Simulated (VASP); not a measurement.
Here is a VASP 6.6.1 calculation.

Contents of INCAR:

```
PREC = Accurate
ENCUT = 520
EDIFF = 1E-7
ISMEAR = 0
SIGMA = 0.1
LREAL = F
LASPH = T
NELM = 60
ALGO = Normal
ISIF = 2
LWAVE = F
LCHARG = T
GGA = PE
LELF = T
LVHAR = T
NBANDS = 26
```

The input KPOINTS:

```
regular mesh
0
Gamma
  6 6 2
```

File POSCAR:

```
Ir
1.0
    2.6877098022      0.0000000000      0.0000000000
   -1.3438549011      2.3276249667      0.0000000000
    0.0000000000      0.0000000000      8.7303467939
Ir
4
Direct
    0.0000000000      0.0000000000      0.0000000000
    0.3333333333      0.6666666667      0.2500000000
    0.0000000000      0.0000000000      0.5000000000
    0.6666666667      0.3333333333      0.7500000000
```

Potentials or basis: VASP PAW PBE potentials, release 64 (Ir).

The run is started by

```console
$ cat potpaw_PBE.64/Ir/POTCAR > POTCAR
$ mpirun -np 1 vasp_std > vasp.out
```

Q: What does it give for the band gap on the k mesh?

A: Zero (bands 18 and 19 overlap by 2.64 eV).

Q: Estimate the pressure.

A: 26.8 GPa.

Stress tensor (GPa, compression positive):
```
29.17  0.00  0.00
 0.00 29.17  0.00
 0.00  0.00 22.10
```

Caveat: the k points lie up to 0.45 Å⁻¹ apart, too coarse for converged energies and pressures of a metal; spin-orbit coupling is left out, which moves the levels of the heavy elements.

The PBE single point behind this (4 atoms in its input) took 11 s (wall time) on one MPI rank of Intel Xeon 6975P-C (Granite Rapids). The host was shared, so the time is rough.
